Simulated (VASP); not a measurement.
# NaI (Fm-3m) in VASP: vibrations by perturbation theory with PBE

Aim: the vibrations by perturbation theory of NaI with PBE.

Everything below comes from runs of VASP 6.6.1. Logs are shortened: lines on timing, memory, paths and dates and some standing lists are left out, and cuts for length are marked.

### 1 The cell of the first run

The structure is cubic, space group Fm-3m (No. 225). Conventional cell: a = 6.528 Å, b = 6.528 Å, c = 6.528 Å, α = 90.00°, β = 90.00°, γ = 90.00°. Within 4.3 Å of Na (site symmetry m-3m) lie 6 I at 3.26 Å. Within 4.3 Å of I (site symmetry m-3m) lie 6 Na at 3.26 Å.

### 2 Vibrations by perturbation theory, PBE

File INCAR:

```
SYSTEM = NaI
ALGO = Normal ; EDIFF = 1E-8
ENCUT = 500 ; GGA = PE
GGA_COMPAT = .False. ; IBRION = 8
ISIF = 2 ; ISMEAR = 0
LASPH = .True. ; LCHARG = .False.
LEPSILON = .True. ; LREAL = .False.
LWAVE = .False. ; NELM = 120
NSW = 1 ; PREC = Accurate
SIGMA = 0.01
```

File KPOINTS:

```
k-points
0
Gamma
  6 6 6
  0 0 0
```

File POSCAR:

```
NaI
1.0
    0.0000000000      3.2641967348      3.2641967348
    3.2641967348      0.0000000000      3.2641967348
    3.2641967348      3.2641967348      0.0000000000
Na I
1 1
Direct
    0.0000000000      0.0000000000      0.0000000000
    0.5000000000      0.5000000000      0.5000000000
```

Potentials or basis: VASP PAW PBE potentials, release 64 (Na_pv, I).

Command:

```console
cat potpaw_PBE.64/Na_pv/POTCAR potpaw_PBE.64/I/POTCAR > POTCAR
mpirun -np 1 vasp_std > vasp.out
```

OUTCAR:

```text
SYSTEM = NaI
   EDIFF = 1E-8
   ENCUT = 500
   GGA = PE
   IBRION = 8
   ISIF = 2
   ISMEAR = 0
   LASPH = .True.
   LEPSILON = .True.
   LREAL = .False.
   NELM = 120
   NSW = 1
   PREC = Accurate

 ion  position               nearest neighbor table
   1  0.000  0.000  0.000-
   2  0.500  0.500  0.500-

  LATTYP: Found a face centered cubic cell.
 ALAT       =     6.5283934696

  Lattice vectors:

 A1 = (   0.0000000000,   3.2641967348,   3.2641967348)
 A2 = (   3.2641967348,   0.0000000000,   3.2641967348)
 A3 = (   3.2641967348,   3.2641967348,   0.0000000000)

Analysis of symmetry for initial positions (statically):
=====================================================================
 Subroutine PRICEL returns:
 Original cell was already a primitive cell.

 Routine SETGRP: Setting up the symmetry group for a
 face centered cubic supercell.

 Subroutine GETGRP returns: Found 48 space group operations
 (whereof 48 operations were pure point group operations)
 out of a pool of 48 trial point group operations.

The static configuration has the point symmetry O_h .

Analysis of symmetry for dynamics (positions and initial velocities):
=====================================================================
 Subroutine PRICEL returns:
 Original cell was already a primitive cell.

 Routine SETGRP: Setting up the symmetry group for a
 face centered cubic supercell.

 Subroutine GETGRP returns: Found 48 space group operations
 (whereof 48 operations were pure point group operations)
 out of a pool of 48 trial point group operations.

The dynamic configuration has the point symmetry O_h .

 Subroutine INISYM returns: Found 48 space group operations
[... 444 lines left out ...]

 INTERNAL STRAIN TENSOR  FOR ION    2  DIRECTION 1   (eV/Angst):
 -----------------------------------------------------------------------------
    -0.00194 -0.00000 -0.00000
     0.00000  0.00690 -0.00000
     0.00000 -0.00000  0.00690

 MACROSCOPIC STATIC DIELECTRIC TENSOR (including local field effects in DFT)
 ------------------------------------------------------
           3.336248    -0.000000     0.000000
          -0.000000     3.336248     0.000000
          -0.000000     0.000000     3.336248
 ------------------------------------------------------

 PIEZOELECTRIC TENSOR (including local field effects)  for field in x, y, z        (e  Angst)
          XX          YY          ZZ          XY          YZ          ZX
  --------------------------------------------------------------------------------
  x     0.00000     0.00000     0.00000     0.00000     0.00000     0.00000
  y     0.00000     0.00000     0.00000     0.00000     0.00000     0.00000
  z     0.00000     0.00000     0.00000     0.00000     0.00000     0.00000

 PIEZOELECTRIC TENSOR (including local field effects)  for field in x, y, z        (C/m^2)
          XX          YY          ZZ          XY          YZ          ZX
  --------------------------------------------------------------------------------
  x     0.00000     0.00000     0.00000     0.00000     0.00000     0.00000
  y     0.00000     0.00000     0.00000     0.00000     0.00000     0.00000
  z     0.00000     0.00000     0.00000     0.00000     0.00000     0.00000

 BORN EFFECTIVE CHARGES (including local field effects) (in |e|, cummulative output)
 ---------------------------------------------------------------------------------
 ion    1
    1     1.21001     0.00000     0.00000
    2     0.00000     1.21001     0.00000
    3     0.00000     0.00000     1.21001
 ion    2
    1    -1.21001     0.00000     0.00000
    2     0.00000    -1.21001     0.00000
    3     0.00000     0.00000    -1.21001

 INTERNAL STRAIN TENSOR FOR ION    2 for displacements in x,y,z  (eV/Angst):
          X           Y           Z          XY          YZ          ZX
  --------------------------------------------------------------------------------
  x     0.00000     0.00000     0.00000     0.00000     0.00000     0.00000
  y     0.00000     0.00000     0.00000     0.00000     0.00000     0.00000
  z     0.00000     0.00000     0.00000     0.00000     0.00000     0.00000

 SECOND DERIVATIVES (NOT SYMMETRIZED)
 ------------------------------------
               1X          1Y          1Z          2X          2Y          2Z
  1X    -0.741324    0.000000    0.000000    0.741324    0.000000    0.000000
  1Y     0.000000   -0.741324    0.000000    0.000000    0.741324    0.000000
  1Z     0.000000    0.000000   -0.741324    0.000000    0.000000    0.741324
  2X     0.769605    0.000000    0.000000   -0.769605    0.000000    0.000000
  2Y     0.000000    0.769605    0.000000    0.000000   -0.769605    0.000000
  2Z     0.000000    0.000000    0.769605    0.000000    0.000000   -0.769605

 Eigenvectors and eigenvalues of the dynamical matrix
 ----------------------------------------------------

   1 f  =    3.059968 THz    19.226344 2PiTHz  102.069537 cm-1    12.655004 meV
             X         Y         Z           dx          dy          dz
      0.000000  0.000000  0.000000     0.917425    0.000000    0.000000
      3.264197  3.264197  3.264197    -0.397909    0.000000    0.000000
[... 21 lines left out ...]
   6 f/i=    0.020909 THz     0.131376 2PiTHz    0.697455 cm-1     0.086473 meV
             X         Y         Z           dx          dy          dz
      0.000000  0.000000  0.000000    -0.182311   -0.110133    0.336103
      3.264197  3.264197  3.264197    -0.420339   -0.253924    0.774923

--------------------------------------------------------------------------------------------------------

 MACROSCOPIC STATIC DIELECTRIC TENSOR IONIC CONTRIBUTION
 ------------------------------------------------------
           5.040783     0.000000    -0.000000
           0.000000     5.040783     0.000000
          -0.000000     0.000000     5.040783
 ------------------------------------------------------

 ELASTIC MODULI CONTR FROM IONIC RELAXATION (kBar)
 Direction    XX          YY          ZZ          XY          YZ          ZX
 --------------------------------------------------------------------------------
 XX           0.0000      0.0000      0.0000      0.0000      0.0000      0.0000
 YY           0.0000      0.0000      0.0000      0.0000      0.0000      0.0000
 ZZ           0.0000      0.0000      0.0000      0.0000      0.0000      0.0000
 XY           0.0000      0.0000      0.0000      0.0000      0.0000      0.0000
 YZ           0.0000      0.0000      0.0000      0.0000      0.0000      0.0000
 ZX           0.0000      0.0000      0.0000      0.0000      0.0000      0.0000
 --------------------------------------------------------------------------------

 PIEZOELECTRIC TENSOR IONIC CONTR  for field in x, y, z        (C/m^2)
          XX          YY          ZZ          XY          YZ          ZX
  --------------------------------------------------------------------------------
  x     0.00000     0.00000     0.00000     0.00000     0.00000     0.00000
  y     0.00000     0.00000     0.00000     0.00000     0.00000     0.00000
  z     0.00000     0.00000     0.00000     0.00000     0.00000     0.00000
```

It took 3.8 min on 1 thread of Intel Xeon (Emerald Rapids), shared host; peak memory 0.27 GiB.

Results:

| Quantity | Value |
| --- | --- |
| Electronic dielectric tensor (diagonal) | 3.34 |
| Born charges (mean of the diagonal) | Na +1.21; I -1.21 e |
| Highest phonon frequency at Γ, LO-TO splitting left out | 102 cm⁻¹ |

Phonon frequencies in cm⁻¹ (negative: imaginary):
```csv
q point,frequencies
"(0.000, 0.000, 0.000)",-1 -1 -1 102 102 102
```

Electronic dielectric tensor:
```
3.34 0.00 0.00
0.00 3.34 0.00
0.00 0.00 3.34
```

Born effective charge tensors (e):
atom 1, Na
```
1.21 0.00 0.00
0.00 1.21 0.00
0.00 0.00 1.21
```
atom 2, I
```
-1.21  0.00  0.00
 0.00 -1.21  0.00
 0.00  0.00 -1.21
```

Caveat: spin-orbit coupling is left out, which moves the levels of the heavy elements.
